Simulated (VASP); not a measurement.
Crystal: Bi.

```
Bi
1.0
    -1.80384    1.80384    2.74427
     1.80384   -1.80384    2.74427
     1.80384    1.80384   -2.74427
Bi
1
Direct
  0.00000 0.00000 0.00000
```

```yaml
Program: VASP 6.6.1
Task: relaxation of cell and atoms
Functional: PBEsol
Potentials_or_basis: VASP PAW PBE potentials, release 64 (Bi_d)
Cutoff: 500 eV
k_mesh: 6 × 6 × 6
Occupations: gaussian, width 0.1 eV
Spin: no spin polarisation
```

At the start: pressure -7.3 GPa; volume 35.72 Å³/atom.

Question: How do energy, volume and symmetry change on relaxing?

Answer: Over 7 steps the energy falls by 158.2 meV/atom and the volume is 30.12 Å³/atom (-15.7 %); space group I4/mmm (No. 139, to 0.1 Å) before and after.

The path:
```
step  energy change (eV)  largest force (eV/Å)  pressure (GPa)  volume (Å³)
   1              0.0000                0.0000           -7.32        35.72
   2             -0.1247                0.0000            5.46        27.93
   3             -0.1571                0.0000            0.04        30.00
   4             -0.1571                0.0000            0.28        29.89
   5             -0.1581                0.0000            0.25        29.91
   6             -0.1581                0.0000            0.26        29.91
   7             -0.1582                0.0000           -0.18        30.12
```

Final structure:
```
Bi
1.0
    -1.68786    1.68786    2.64342
     1.68786   -1.68786    2.64342
     1.68786    1.68786   -2.64342
Bi
1
Direct
  0.00000 0.00000 0.00000
```

Caveat: the volume moved by over 15 % at a fixed basis, so the end points are rough; the PAW data sets were made with another functional, which shifts forces and pressure a little.

The PBEsol cell relaxation behind this took 51 s (wall time) on one MPI rank of Intel Xeon 8481C. Launch command: `mpirun -np 1 vasp_std > vasp.out`. The host was shared, so the time is rough.
